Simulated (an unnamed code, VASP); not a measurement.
**ScS4: VASP beside the unnamed code**

```xyz
5
Lattice="4.8100 0.0000 0.0000 -2.4050 4.1656 0.0000 0.0000 0.0000 5.1005" Properties=species:S:1:pos:R:3 pbc="T T T"
Sc    0.0000    0.0000    2.5503
S     0.0000    2.7771    3.6041
S     2.4050    1.3885    3.6041
S     2.4050    1.3885    1.4964
S     0.0000    2.7771    1.4964
```

Alike in both runs: functional PBE; k mesh 6 × 6 × 4; occupations gaussian, width 0.1 eV; no spin polarisation.

The unnamed code relaxed the structure, and its values are those at the end. VASP's run is a single point on that final structure, the one shown.

|  | VASP | unnamed code |
| --- | --- | --- |
| version | VASP 6.6.1 | unnamed code |
| potentials or method | VASP PAW PBE potentials, release 64 (Sc_sv, S) | scalar-relativistic, plane waves, PAW |
| plane-wave cutoff (eV) | 520 | 420 |
| valence electrons in the cell | 35 | 35 |

VASP gave:

```
gap on the k mesh at the Fermi level (eV) : none
pressure (GPa)                            : -0.3
rms of the force components (eV/Å)        : 0.063
```

Q: Estimate the unnamed code's values.

A: gap on the k mesh at the Fermi level (eV): none; pressure (GPa): 0.0; rms of the force components (eV/Å): 0.005.

A gap of «none» marks a metal or a gap that the smearing closes. With one functional, cell and mesh, what is left measures potentials, basis and numerics.

Run times:

|  | VASP | unnamed code |
| --- | --- | --- |
| wall time | not given | 43 s |
| run on | 1 core | 1 thread |
| processor | virtual AMD Turin | AMD EPYC 7B13 (Zen 3) |
| launch command | `mpirun -np 1 vasp_std > vasp.out` | `dft run input.yaml --threads 1 --pin off --max-ram 2560MiB --backend cpu --events-out ev --progress --plain --runs-dir out` |

Each time is that of a single run on a shared host, so it is rough. The unnamed code's time covers its whole relaxation, of 16 steps. The unnamed code was a development build. These times show the scale of the cost.
